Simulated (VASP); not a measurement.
Write the native input for VASP 6.6.1 that does the following.

```yaml
Task: single point
Functional: r2SCAN
Potentials_or_basis: VASP PAW PBE potentials, release 64 (Na_pv, Cl)
Cutoff: 550 eV
k_mesh: 12 × 12 × 12
Occupations: gaussian, width 0.02 eV
Spin: no spin polarisation
Dipole_correction: no
Further_INCAR_settings: ALGO = Normal; EDIFF = 1e-06; NBANDS = 14
```

The system is NaCl.

```
Na Cl
1.0
     0.00000    2.64584    2.64584
     2.64584    0.00000    2.64584
     2.64584    2.64584    0.00000
Na Cl
1 1
Direct
  0.00000 0.00000 0.00000
  0.50000 0.50000 0.50000
```

One way to write it, as run:

POSCAR

```
NaCl
1.0
    0.0000000000      2.6458379321      2.6458379321
    2.6458379321      0.0000000000      2.6458379321
    2.6458379321      2.6458379321      0.0000000000
Na Cl
1 1
Direct
    0.0000000000      0.0000000000      0.0000000000
    0.5000000000      0.5000000000      0.5000000000
```

INCAR.step1

```
ALGO     = Normal         # electronic algorithm
EDIFF    = 1E-5           # SCF threshold, eV
ENCUT    = 550            # plane-wave cutoff, eV
GGA      = PE             # functional
GGA_COMPAT= F            
ISMEAR   = 0              # smearing method
LASPH    = T              # aspherical terms in the spheres
LCHARG   = F              # write CHGCAR
LREAL    = F              # projectors in reciprocal space
LWAVE    = T              # write WAVECAR
NBANDS   = 14             # bands
NELM     = 120            # most SCF steps
PREC     = Accurate       # precision mode
SIGMA    = 0.02           # smearing width, eV
```

INCAR.step2

```
ALGO     = Normal         # electronic algorithm
EDIFF    = 1E-6           # SCF threshold, eV
ENCUT    = 550            # plane-wave cutoff, eV
GGA_COMPAT= F            
ISIF     = 2              # what is computed and relaxed
ISMEAR   = 0              # smearing method
ISTART   = 1            
LASPH    = T              # aspherical terms in the spheres
LCHARG   = F              # write CHGCAR
LMIXTAU  = T            
LREAL    = F              # projectors in reciprocal space
LWAVE    = F              # write WAVECAR
METAGGA  = R2SCAN         # meta-GGA
NBANDS   = 14             # bands
NELM     = 120            # most SCF steps
PREC     = Accurate       # precision mode
SIGMA    = 0.02           # smearing width, eV
```

KPOINTS

```
k-points
0
Gamma
  12 12 12
```

Potentials or basis: VASP PAW PBE potentials, release 64 (Na_pv, Cl).

Run with:

```bash
$ cat potpaw_PBE.64/Na_pv/POTCAR potpaw_PBE.64/Cl/POTCAR > POTCAR
$ cp INCAR.step1 INCAR
$ mpirun -np 1 vasp_std > vasp.out
$ cp INCAR.step2 INCAR
$ mpirun -np 1 vasp_std > vasp.out
```

It gave:

```
Pressure               : 6.9 GPa
Band gap on the k mesh : 6.84 eV
```

Caveat: the cell stands under pressure; the PAW data sets were made with another functional, which shifts forces and pressure a little.

Wall time 3.1 min on 1 thread of Intel Xeon 8481C, on a shared host, peak memory 0.18 GiB.
